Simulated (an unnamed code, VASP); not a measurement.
**Pt: VASP beside the unnamed code**

INCAR

```
SYSTEM = Pt
  PREC = Accurate
  ENCUT = 520
  EDIFF = 1E-7
  ISMEAR = 0
  SIGMA = 0.01
  LREAL = .FALSE.
  LASPH = .TRUE.
  NELM = 60
  ALGO = Normal
  ISIF = 2
  LWAVE = .FALSE.
  LCHARG = .FALSE.
  NBANDS = 11
```

KPOINTS

```
Automatic mesh
0
G
  14 14 14
  0 0 0
```

File POSCAR:

```
Pt
1.0
    0.0000000000      1.9474302061      1.9474302061
    1.9474302061      0.0000000000      1.9474302061
    1.9474302061      1.9474302061      0.0000000000
Pt
1
Direct
    0.0000000000      0.0000000000      0.0000000000
```

Input for the unnamed code:

```yaml
crystal:
  lattice:
    - [0.0, 1.9474302061, 1.9474302061]
    - [1.9474302061, 0.0, 1.9474302061]
    - [1.9474302061, 1.9474302061, 0.0]
  atoms:
    - { symbol: Pt, position: [0.0, 0.0, 0.0] }
hamiltonian:
  xc: lda
  pseudopotentials:
    kind: paw
    paw:
      Pt: "pseudopotentials/Pt.paw"
basis:
  ecutwfc: 420
  fft_grid_basis: typed
kpoints:
  mp_grid: { grid: [14, 14, 14], shift: [0, 0, 0] }
magnetization:
  spin_polarized: false
scf:
  occupations: { method: gaussian, width: 0.01 }
  lower_state_search: "off"
output:
  stress: true
```

Alike in both runs: task single point; functional LDA; k mesh 14 × 14 × 14; occupations gaussian, width 0.01 eV; no spin polarisation.

```csv
,VASP,unnamed code
version,VASP 6.6.1,unnamed code
potentials or method,"VASP PAW LDA potentials, release 64 (Pt), cutoff 520 eV","plane waves (420 eV) with PAW, scalar-relativistic"
valence electrons in the cell,10,18
```

VASP gave:

| Item | Value |
| --- | --- |
| pressure (GPa) | 0.3 |

Problem. What did the unnamed code give for the same quantities?

Solution. Pressure (GPa): -0.5.

LDA's correlation is that of Perdew and Zunger in VASP and of Perdew and Wang (1992) in the unnamed code. VASP's potentials hold 10 valence electrons a cell and the unnamed code's 18, so a difference there can come from the potentials and not from the codes.

Spin-orbit coupling is off throughout.

Cost of the runs:

|  | VASP | unnamed code |
| --- | --- | --- |
| wall time | not given | 0.64 s |
| run on | 1 core | 2 threads |
| processor | Intel Xeon 8259CL | Arm Neoverse V2 |
| launch command | `mpirun -np 1 vasp_std > vasp.out` | `dft run input.yaml --threads 2 --pin off --max-ram 5120MiB --backend cpu --events-out ev --progress --plain --runs-dir out` |

Each time is that of a single run on a host shared with other jobs, which can slow it. A time includes anything else that the run computed. The unnamed code was a development build. These times show the scale of the cost.
